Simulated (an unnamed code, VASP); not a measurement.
# TePdS in VASP and in the unnamed code

The input INCAR:

```
SYSTEM = TePdS
PREC = Accurate
ENCUT = 520
EDIFF = 1E-7
ISMEAR = 0
SIGMA = 0.01
LREAL = .False.
LASPH = .True.
NELM = 60
ALGO = Normal
ISIF = 2
LWAVE = .False.
LCHARG = .False.
LDIPOL = .True.
IDIPOL = 3
DIPOL = 0.5 0.5 0.294
GGA = PE
NBANDS = 18
```

Contents of KPOINTS:

```
Automatic mesh
0
Gamma
  6 6 1
  0 0 0
```

Contents of POSCAR:

```
TePdS
1.0
    3.9885669859      0.0000000000      0.0000000000
   -1.9942834929      3.4542003345      0.0000000000
    0.0000000000      0.0000000000     30.6553102384
Pd S Te
1 1 1
Direct
    0.3333333333      0.6666666667      0.2943292189
    0.6666666667      0.3333333333      0.3331506889
    0.6666666667      0.3333333333      0.2532810368
```

Input for the unnamed code:

```yaml
crystal:
  lattice:
    - [3.9885669859, 0.0, 0.0]
    - [-1.9942834929, 3.4542003345, 0.0]
    - [0.0, 0.0, 30.6553102384]
  atoms:
    - { symbol: Pd, position: [0.3333333333, 0.6666666667, 0.2943292189] }
    - { symbol: S, position: [0.6666666667, 0.3333333333, 0.3331506889] }
    - { symbol: Te, position: [0.6666666667, 0.3333333333, 0.2532810368] }
  periodic: [true, true, false]
kpoints:
  mp_grid: { grid: [6, 6, 1] }
hamiltonian:
  xc: pbe
scf:
  occupations: { method: fixed }
output:
  optics:
    e_range: [0, 12]
    de: 0.05
    sigma: 0.1
    bands: { spectra_wanted_up_to: 12 }
```

Alike in both runs: task single point; functional PBE; k mesh 6 × 6 × 1; no spin polarisation.

|  | VASP | unnamed code |
| --- | --- | --- |
| version | VASP 6.6.1 | unnamed code |
| potentials or method | VASP PAW PBE potentials, release 64 (Pd, S, Te) | plane waves, PAW |
| plane-wave cutoff (eV) | 520 | 420 |
| occupations | gaussian, width 0.01 eV | fixed |
| valence electrons in the cell | 22 | 40 |

```tsv
	VASP	unnamed code	unnamed code less VASP
gap on the k mesh at the Fermi level (eV)	0.20	0.21	+0.011
```

VASP's potentials hold 22 valence electrons a cell and the unnamed code's 40, so a difference there can come from the potentials and not from the codes.

Neither program's run includes spin-orbit coupling.

Time and hardware:

|  | VASP | unnamed code |
| --- | --- | --- |
| wall time | not given | 33 s |
| run on | 1 core | 2 threads |
| processor | Intel Xeon 8259CL | AMD EPYC 7R13 (Zen 3) |
| launch command | `mpirun -np 1 vasp_std > vasp.out` | `dft run input.yaml --threads 2 --pin off --max-ram 20275MiB --backend cpu --events-out ev --progress --plain --runs-dir out` |

Each run was timed once on a host shared with other jobs, which can slow it. A run may also have computed things that aren't shown. The unnamed code was a development build. These times show the scale of the cost.
